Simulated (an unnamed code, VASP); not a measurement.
# CaAlSiH in VASP and in the unnamed code

```
Ca Al Si H
1.0
     4.08955    0.00000    0.00000
    -2.04478    3.54166    0.00000
     0.00000    0.00000    4.45758
Ca Al Si H
1 1 1 1
Direct
  0.00015 0.00030 0.00709
  0.66676 0.33352 0.46420
  0.33365 0.66731 0.56585
  0.64916 0.29832 0.06956
```

Change from the starting cell: mode 5 frozen in at +0.000 Å and mode 11 at -0.124 Å (largest displacements).

Alike in both runs: task single point; functional LDA; k mesh 9 × 9 × 8; occupations gaussian, width 0.03 eV; no spin polarisation.

```csv
,VASP,unnamed code
version,VASP 6.6.1,unnamed code
potentials or method,"VASP PAW LDA potentials, release 64 (Ca_sv, Al, Si, H), cutoff 520 eV","scalar-relativistic, plane waves, PAW"
valence electrons in the cell,18,18
```

|  | VASP | unnamed code | unnamed code less VASP |
| --- | --- | --- | --- |
| gap on the k mesh at the Fermi level (eV) | 0.14 | 0.14 | +0.001 |
| least direct gap on the mesh (eV) | 1.00 | 1.01 | +0.007 |
| pressure (GPa) | 0.2 | 0.0 | -0.14 |
| traceless stress, the component that is largest in VASP (GPa) | -0.44 | -0.45 | -0.004 |
| rms of the force components (eV/Å) | 0.084 | 0.084 | -0.0004 |

LDA's correlation is that of Perdew and Zunger in VASP and of Perdew and Wang (1992) in the unnamed code. Atom by atom the forces differ by 0.003 eV/Å (rms over components).

Cost of the runs:

|  | VASP | unnamed code |
| --- | --- | --- |
| wall time | not given | 9.6 s |
| run on | 1 core | 1 thread |
| processor | Intel Xeon Platinum 8375C (Ice Lake) | Intel Xeon 6975P-C (Granite Rapids) |
| launch command | `mpirun -np 1 vasp_std > vasp.out` | `dft run input.yaml --threads 1 --pin off --max-ram 2048MiB --backend cpu --events-out ev --progress --plain --runs-dir out` |

Each time is that of a single run on a shared host, so it is rough. A time includes anything else that the run computed. The unnamed code was a development build.
